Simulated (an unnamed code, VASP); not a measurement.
**Si2W: VASP beside the unnamed code**

```
Si W
1.0
     4.51177    0.00000    0.00000
    -2.25588    3.90731    0.00000
     0.00000    0.00000    6.68328
Si W
6 3
Direct
  0.82555 0.65111 0.50000
  0.17445 0.82555 0.83333
  0.65111 0.82555 0.16667
  0.17445 0.34889 0.50000
  0.82555 0.17445 0.83333
  0.34889 0.17445 0.16667
  0.00000 0.50000 0.16667
  0.50000 0.50000 0.83333
  0.50000 0.00000 0.50000
```

Alike in both runs: task single point; functional LDA; k mesh 9 × 9 × 6; occupations gaussian, width 0.03 eV; no spin polarisation.

```csv
,VASP,unnamed code
version,VASP 6.6.1,unnamed code
potentials or method,"VASP PAW LDA potentials, release 64 (Si, W_sv)","scalar-relativistic, plane waves, PAW"
plane-wave cutoff (eV),520,420
valence electrons in the cell,66,66
```

|  | VASP | unnamed code | unnamed code less VASP |
| --- | --- | --- | --- |
| gap on the k mesh at the Fermi level (eV) | 0.30 | 0.31 | +0.005 |
| least direct gap on the mesh (eV) | 0.90 | 0.90 | 0.000 |
| pressure (GPa) | 2.1 | 1.4 | -0.73 |
| traceless stress, the component that is largest in VASP (GPa) | -4.72 | -4.70 | +0.020 |
| rms of the force components (eV/Å) | 0.668 | 0.663 | -0.0045 |

The unnamed code warns that its potentials were made for another functional, while VASP's fit it. LDA's correlation is that of Perdew and Zunger in VASP and of Perdew and Wang (1992) in the unnamed code. Atom by atom the forces differ by 0.004 eV/Å (rms over components).

Neither program's run includes spin-orbit coupling.

Cost of the runs:

- unnamed code: 12 s of wall time on 4 threads of an Arm Neoverse N1, started by `dft run input.yaml --threads 4 --pin off --max-ram 8192MiB --backend cpu --events-out ev --progress --plain --runs-dir out`.

Each time is that of a single run on a shared host, so it is rough. A run may also have computed things that aren't shown. The unnamed code was a development build. These times show the scale of the cost.
